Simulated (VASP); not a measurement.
Write the native input for VASP 6.6.1 that does the following.

| Quantity | Value |
| --- | --- |
| Task | single point |
| Functional | LDA |
| Potentials or basis | VASP PAW LDA potentials, release 64 (Te, Pb_d, S) |
| Cutoff | 500 eV |
| k mesh | 9 × 9 × 9 |
| Occupations | gaussian, width 0.05 eV |
| Spin | no spin polarisation |
| Dipole correction | no |
| Further INCAR settings | ALGO = Normal; EDIFF = 1e-06; NBANDS = 28 |

The structure of TePb2S lies in POSCAR:

```
TePb2S
1.0
    2.1613616598      1.2478627361      7.0396532583
   -2.1613616598      1.2478627361      7.0396532583
    0.0000000000     -2.4957254723      7.0396532583
Te Pb S
1 2 1
Direct
    0.5016978801      0.5016978801      0.5016978801
    0.7513312375      0.7513312375      0.7206788277
    0.2485719488      0.2485719488      0.2792243586
   -0.0061319308     -0.0061319308     -0.0061319308
```

One way to write it, as run:

INCAR

```
SYSTEM = TePb2S
PREC = Accurate ; ENCUT = 500
EDIFF = 1E-6 ; ISMEAR = 0
SIGMA = 0.05 ; LREAL = .False.
LASPH = .True. ; NELM = 120
ALGO = Normal ; ISIF = 2
LWAVE = .False. ; LCHARG = .True.
GGA = CA ; LELF = .True.
LVHAR = .True. ; NBANDS = 28
GGA_COMPAT = .False.
```

KPOINTS

```
regular mesh
0
Gamma
  9 9 9
  0 0 0
```

Potentials or basis: VASP PAW LDA potentials, release 64 (Te, Pb_d, S).

Command:

```console
$ cat potpaw_LDA.64/Te/POTCAR potpaw_LDA.64/Pb_d/POTCAR potpaw_LDA.64/S/POTCAR > POTCAR
$ mpirun -np 1 vasp_std > vasp.out
```

Results of the run:

- Pressure: 0.3 GPa
- Largest force: 0.486 eV/Å
- Band gap on the k mesh: 0.51 eV (least direct gap 0.52 eV)

Caveat: spin-orbit coupling is left out, which moves the levels of the heavy elements; an odd mesh through Γ misses points on the zone boundary, where band edges can lie.

It took 9.9 min on 1 thread of Intel(R) Xeon(R) 6975P-C (Granite Rapids) (shared host), peak memory 0.73 GiB.
